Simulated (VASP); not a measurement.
# AlCo (P4/mmm) in VASP: a series of runs

Aim: see how the results for AlCo move with the level of theory and the settings. Levels: PBEsol, PBEsol+U. Tasks: single point.

Program: VASP 6.6.1. These are calculated values, not measurements. Logs are shortened: lines on timing, memory, paths and dates and some standing lists are left out, and cuts for length are marked.

## 1. The cell of the first run

It takes space group P4/mmm (No. 123, tetragonal). Conventional cell: a = 2.932 Å, b = 2.932 Å, c = 3.045 Å, α = 90.00°, β = 90.00°, γ = 90.00°. Al (site symmetry 4/mmm) has 8 Co at 2.57 Å and 6 Al at 2.93 to 3.04 Å within 3.4 Å. Co (site symmetry 4/mmm) has 8 Al at 2.57 Å and 6 Co at 2.93 to 3.04 Å within 3.4 Å.

## 2. Single point, PBEsol (strain +0.040 along x and y, +0.080 along z)

Contents of INCAR:

```
SYSTEM = AlCo
  PREC = Accurate
  ENCUT = 520
  EDIFF = 1E-7
  ISMEAR = 0
  SIGMA = 0.15
  LREAL = .FALSE.
  LASPH = .TRUE.
  NELM = 60
  ALGO = Normal
  ISIF = 2
  LWAVE = .FALSE.
  LCHARG = .FALSE.
  GGA = PS
  NBANDS = 13
```

Contents of KPOINTS:

```
regular mesh
0
G
  16 16 16
  0 0 0
```

Contents of POSCAR:

```
AlCo
1.0
    2.9321793384      0.0000000000      0.0000000000
    0.0000000000      2.9321793384      0.0000000000
    0.0000000000      0.0000000000      3.0449554668
Al Co
1 1
Direct
    0.0000000000      0.0000000000      0.0000000000
    0.5000000000      0.5000000000      0.5000000000
```

Potentials or basis: VASP PAW PBE potentials, release 64 (Al, Co).

Started as:

```
$ cat potpaw_PBE.64/Al/POTCAR potpaw_PBE.64/Co/POTCAR > POTCAR
$ mpirun -np 1 vasp_std > vasp.out
```

OUTCAR:

```text
SYSTEM = AlCo
   PREC = Accurate
   ENCUT = 520
   EDIFF = 1E-7
   ISMEAR = 0
   LREAL = .FALSE.
   LASPH = .TRUE.
   NELM = 60
   ISIF = 2
   GGA = PS

 ion  position               nearest neighbor table
   1  0.000  0.000  0.000-   2 2.57   2 2.57   2 2.57   2 2.57   2 2.57   2 2.57   2 2.57   2 2.57

   2  0.500  0.500  0.500-   1 2.57   1 2.57   1 2.57   1 2.57   1 2.57   1 2.57   1 2.57   1 2.57

  LATTYP: Found a simple tetragonal cell.
 ALAT       =     2.9321793384
 C/A-ratio  =     1.0384615385

  Lattice vectors:

 A1 = (   2.9321793384,   0.0000000000,   0.0000000000)
 A2 = (   0.0000000000,   2.9321793384,   0.0000000000)
 A3 = (   0.0000000000,   0.0000000000,   3.0449554668)

Analysis of symmetry for initial positions (statically):
=====================================================================
 Subroutine PRICEL returns:
 Original cell was already a primitive cell.

 Routine SETGRP: Setting up the symmetry group for a
 simple tetragonal supercell.

 Subroutine GETGRP returns: Found 16 space group operations
 (whereof 16 operations were pure point group operations)
 out of a pool of 16 trial point group operations.

The static configuration has the point symmetry D_4h.

Analysis of symmetry for dynamics (positions and initial velocities):
=====================================================================
 Subroutine PRICEL returns:
 Original cell was already a primitive cell.

 Routine SETGRP: Setting up the symmetry group for a
 simple tetragonal supercell.

 Subroutine GETGRP returns: Found 16 space group operations
 (whereof 16 operations were pure point group operations)
 out of a pool of 16 trial point group operations.

The dynamic configuration has the point symmetry D_4h.

 Subroutine INISYM returns: Found 16 space group operations
 (whereof 16 operations are pure point group operations),
 and found     1 'primitive' translations

----------------------------------------------------------------------------------------

                                     Primitive cell

  volume of cell :      26.1795

  direct lattice vectors                    reciprocal lattice vectors
     2.932179338  0.000000000  0.000000000     0.341043260  0.000000000  0.000000000
     0.000000000  2.932179338  0.000000000     0.000000000  0.341043260  0.000000000
     0.000000000  0.000000000  3.044955467     0.000000000  0.000000000  0.328412028

  length of vectors
     2.932179338  2.932179338  3.044955467     0.341043260  0.341043260  0.328412028

  position of ions in fractional coordinates (direct lattice)
     0.000000000  0.000000000  0.000000000
     0.500000000  0.500000000  0.500000000

  ion indices of the primitive-cell ions
   primitive index   ion index
                 1           1
                 2           2

----------------------------------------------------------------------------------------

 KPOINTS: regular mesh

Automatic generation of k-mesh.
 Grid dimensions read from file:
 generate k-points for:   16   16   16

 Generating k-lattice:

  Cartesian coordinates                     Fractional coordinates (reciprocal lattice)
     0.021315204  0.000000000  0.000000000     0.062500000  0.000000000  0.000000000
     0.000000000  0.021315204  0.000000000     0.000000000  0.062500000  0.000000000
     0.000000000  0.000000000  0.020525752     0.000000000  0.000000000  0.062500000

  Length of vectors
     0.021315204  0.021315204  0.020525752

  Shift w.r.t. Gamma in fractional coordinates (k-lattice)
     0.000000000  0.000000000  0.000000000

 Subroutine IBZKPT returns following result:
 ===========================================

 Found    405 irreducible k-points:

 Following reciprocal coordinates:
            Coordinates               Weight
  0.000000  0.000000  0.000000      1.000000
  0.062500  0.000000  0.000000      4.000000
  0.125000  0.000000  0.000000      4.000000
  0.187500  0.000000  0.000000      4.000000
  0.250000  0.000000  0.000000      4.000000
  0.312500  0.000000  0.000000      4.000000
[... 16 lines left out ...]
  0.437500  0.125000  0.000000      8.000000
  0.500000  0.125000  0.000000      4.000000
 [... further k-points ...]
   k-points           NKPTS =    405   k-points in BZ     NKDIM =    405   number of bands    NBANDS=     13
   number of dos      NEDOS =    301   number of ions     NIONS =      2
   total plane-waves  NPLWV =  13824
   dimension x,y,z NGX =    24 NGY =   24 NGZ =   24
   dimension x,y,z NGXF=    48 NGYF=   48 NGZF=   48
   ions per type =               1   1
   NGX,Y,Z   is equivalent  to a cutoff of  13.61, 13.61, 13.10 a.u.
   NGXF,Y,Z  is equivalent  to a cutoff of  27.21, 27.21, 26.21 a.u.
 SYSTEM =  AlCo
   PREC   = accura    normal or accurate (medium, high low for compatibility)
   ISTART =      0    job   : 0-new  1-cont  2-samecut
   ICHARG =      2    charge: 1-file 2-atom 10-const
   ISPIN  =      1    spin polarized calculation?
   LNONCOLLINEAR =      F non collinear calculations
   LSORBIT =      F    spin-orbit coupling
   LASPH  =      T    aspherical Exc in radial PAW
   ENCUT  =  520.0 eV  38.22 Ry    6.18 a.u.   5.45  5.45  5.66*2*pi/ulx,y,z
   NELM   =     60;   NELMIN=  2; NELMDL= -5     # of ELM steps
   EDIFF  = 0.1E-06   stopping-criterion for ELM
   LREAL  =      F    real-space projection
   EDIFFG = 0.1E-05   stopping-criterion for IOM
   NSW    =      0    number of steps for IOM
   IBRION =     -1    ionic relax: 0-MD 1-quasi-New 2-CG
   NFREE  =      0    steps in history (QN), initial steepest desc. (CG)
   ISIF   =      2    stress and relaxation
   ISYM   =      2    0-nonsym 1-usesym 2-fastsym
   POTIM  = 0.5000    time-step for ionic-motion
   TEBEG  =    0.0;   TEEND  =   0.0 temperature during run
   PSTRESS=    0.0 pullay stress
   NELECT =      12.0000    total number of electrons
   NUPDOWN=      -1.0000    fix difference up-down
   EMIN   =  10.00;   EMAX   =-10.00  energy-range for DOS
   EFERMI =   0.00;   METHOD = LEGACY
   ISMEAR =     0;   SIGMA  =   0.15  broadening in eV -4-tet -1-fermi 0-gaus
   EFERMI_NEDOS =   21; number of points for ismear=-14 and -15
   IALGO  =     38    algorithm
   IMIX   =      4    mixing-type and parameters
     AMIX     =   0.40;   BMIX     =  1.00
     AMIX_MAG =   1.60;   BMIX_MAG =  1.00
  volume/ion in A,a.u.               =      13.09        88.33
  Fermi-wavevector in a.u.,A,eV,Ry     =   1.262257  2.385321 21.678076  1.593294
  Thomas-Fermi vector in A             =   2.395675
   LORBIT       =      0    0 simple, 1 ext, 2 COOP (PROOUT), +10 PAW based schemes
   GGA     = PS    functional components
   LHFCALC =     F    Hartree Fock is set to
   AEXX    =    0.0000 exact exchange contribution
   IVDW    =     0    specifies the selected vdW correction
   LEPSILON=     F    determine dielectric tensor
   LRPA    =     F    only Hartree local field effects (RPA)
 non-spin polarized calculation
 Gauss-broadening in eV      SIGMA  =   0.15
  energy-cutoff  :      520.00
  volume of cell :       26.18
 maximum number of plane-waves:       723
 NGX is ok and might be reduce to    24
   NGX = 11   NGY = 11   NGZ = 11

 number of electron      12.0000003 magnetization

 Free energy of the ion-electron system (eV)
  ---------------------------------------------------
  ext. energy  EPLUGINS =         0.00000000
  ---------------------------------------------------
  free energy    TOTEN  =       -12.80297103 eV

  energy without entropy =      -12.79039586  energy(sigma->0) =      -12.79668345

 E-fermi :   8.8265     XC(G=0): -11.7938

 val. band max:        8.8230187215   @ k =   0.4375   0.1875   0.5000
 cond. band min:       8.8274677910   @ k =   0.5000   0.0000   0.3750
 fundamental gap:      0.0044490695
 Fermi energy:         8.8265339590

 k-point     1 :       0.0000    0.0000    0.0000
  band No.  band energies     occupation
      1      -1.3685      2.00000
      2       6.3979      2.00000
      3       6.4391      2.00000
      4       8.1760      2.00000
      5       8.1760      2.00000
      6       8.2854      2.00000
      7      13.4564      0.00000
      8      14.6908      0.00000
      9      14.6908      0.00000
     10      16.9556      0.00000
     11      17.2868      0.00000
     12      21.8377      0.00000
     13      28.7723      0.00000

 k-point     2 :       0.0625    0.0000    0.0000
  band No.  band energies     occupation
      1      -1.2990      2.00000
      2       6.4088      2.00000
      3       6.4421      2.00000
      4       8.1340      2.00000
      5       8.1799      2.00000
      6       8.2516      2.00000
      7      13.5591      0.00000
      8      13.9522      0.00000
      9      14.7851      0.00000
     10      17.0009      0.00000
     11      17.8642      0.00000
     12      22.1309      0.00000
     13      27.8441      0.00000

 k-point     3 :       0.1250    0.0000    0.0000
  band No.  band energies     occupation
      1      -1.0911      2.00000
      2       6.3938      2.00000
      3       6.4808      2.00000
      4       8.0201      2.00000
      5       8.1584      2.00000
      6       8.1909      2.00000
      7      12.6474      0.00000
      8      13.8559      0.00000
      9      15.0604      0.00000
     10      17.0169      0.00000
     11      18.7762      0.00000
     12      23.0487      0.00000
     13      26.3372      0.00000
[... 305 lines left out ...]
 k-point    23 :       0.4375    0.1250    0.0000
  band No.  band energies     occupation
      1       2.1011      2.00000
      2       3.9544      2.00000
      3       6.9577      2.00000
      4       7.3699      2.00000
      5       7.4754      2.00000
      6       8.1543      2.00000
      7       9.1345      0.00369
      8      15.6660      0.00000
      9      17.4796      0.00000
     10      17.6816      0.00000
     11      19.6110      0.00000
     12      19.7794      0.00000
     13      23.1700      0.00000

 k-point    24 :       0.5000    0.1250    0.0000
  band No.  band energies     occupation
      1       2.8347      2.00000
      2       3.1802      2.00000
      3       6.9901      2.00000
      4       7.3437      2.00000
      5       7.4493      2.00000
      6       8.1591      2.00000
      7       9.0824      0.01586
      8      16.0334      0.00000
      9      17.1855      0.00000
     10      18.5160      0.00000
     11      18.8559      0.00000
     12      19.4896      0.00000
     13      23.1513      0.00000

 [... further k-points ...]

------------------------ aborting loop because EDIFF is reached ----------------------------------------

  FORCE on cell =-STRESS in cart. coord.  units (eV):
  Direction    XX          YY          ZZ          XY          YZ          ZX
  --------------------------------------------------------------------------------------
  -------------------------------------------------------------------------------------
  Total       -3.2710967     -3.2710967     -3.7377168      0.0000000     -0.0000000      0.0000000
  in kB     -200.1898103   -200.1898103   -228.7467700      0.0000000     -0.0000000      0.0000000
  external PRESSURE =    -209.7087969 kB  Pullay stress =       0.0000000 kB

 VOLUME and BASIS-vectors are now :
 -----------------------------------------------------------------------------
  energy-cutoff  :      520.00
  volume of cell :       26.18
      direct lattice vectors                 reciprocal lattice vectors
     2.932179338  0.000000000  0.000000000     0.341043260  0.000000000  0.000000000
     0.000000000  2.932179338  0.000000000     0.000000000  0.341043260  0.000000000
     0.000000000  0.000000000  3.044955467     0.000000000  0.000000000  0.328412028

 POSITION                                       TOTAL-FORCE (eV/Angst)
 -----------------------------------------------------------------------------------
      0.00000      0.00000      0.00000         0.000000      0.000000      0.000000
      1.46609      1.46609      1.52248         0.000000      0.000000      0.000000
 -----------------------------------------------------------------------------------
    total drift:                                0.000000      0.000000     -0.000000

  FREE ENERGIE OF THE ION-ELECTRON SYSTEM (eV)
  ---------------------------------------------------
  free  energy   TOTEN  =       -12.8029710347 eV

  energy  without entropy=      -12.7903958599  energy(sigma->0) =      -12.79668345
```

It took 2.6 min on 1 thread of AMD EPYC 7R13, shared host; peak memory 0.23 GiB.

What came out:

```yaml
Free_energy: -12.8030 eV
Pressure: -21.0 GPa
Band_gap_on_the_k_mesh: zero (bands 6 and 7 overlap by 2.57 eV)
```

Levels at points of the mesh, in eV from the Fermi level:
| k point | band 2 | band 3 | band 4 | band 5 | band 6 | band 7 | band 8 | band 9 | band 10 | band 11 |
| --- | --- | --- | --- | --- | --- | --- | --- | --- | --- | --- |
| (0.00, 0.00, 0.00) | -2.43 | -2.39 | -0.65 | -0.65 | -0.54 | 4.63 | 5.86 | 5.86 | 8.13 | 8.46 |
| (0.50, 0.00, 0.00) | -5.92 | -1.90 | -1.52 | -1.28 | -0.55 | 0.26 | 8.26 | 9.24 | 9.94 | 10.41 |
| (0.50, 0.50, 0.00) | -2.51 | -2.19 | -2.19 | -1.27 | -1.27 | -0.10 | 2.34 | 3.07 | 10.93 | 14.21 |
| (0.00, 0.00, 0.50) | -6.04 | -1.96 | -1.30 | -1.30 | -0.47 | -0.01 | 8.30 | 10.29 | 10.29 | 10.56 |
| (0.50, 0.00, 0.50) | -2.59 | -2.52 | -2.31 | -1.12 | -1.10 | -0.20 | 2.02 | 2.78 | 11.76 | 14.93 |
| (0.50, 0.50, 0.50) | -3.32 | -3.31 | -0.18 | -0.07 | 2.38 | 2.47 | 2.47 | 3.13 | 4.67 | 4.67 |

Caveat: the cell differs from its parent crystal (strain +0.040 along x and y, +0.080 along z); the cell stands under tension; the PAW data sets were made with another functional, which shifts forces and pressure a little; the run has no spin polarisation.

(Part 1 of 2 ends here.)
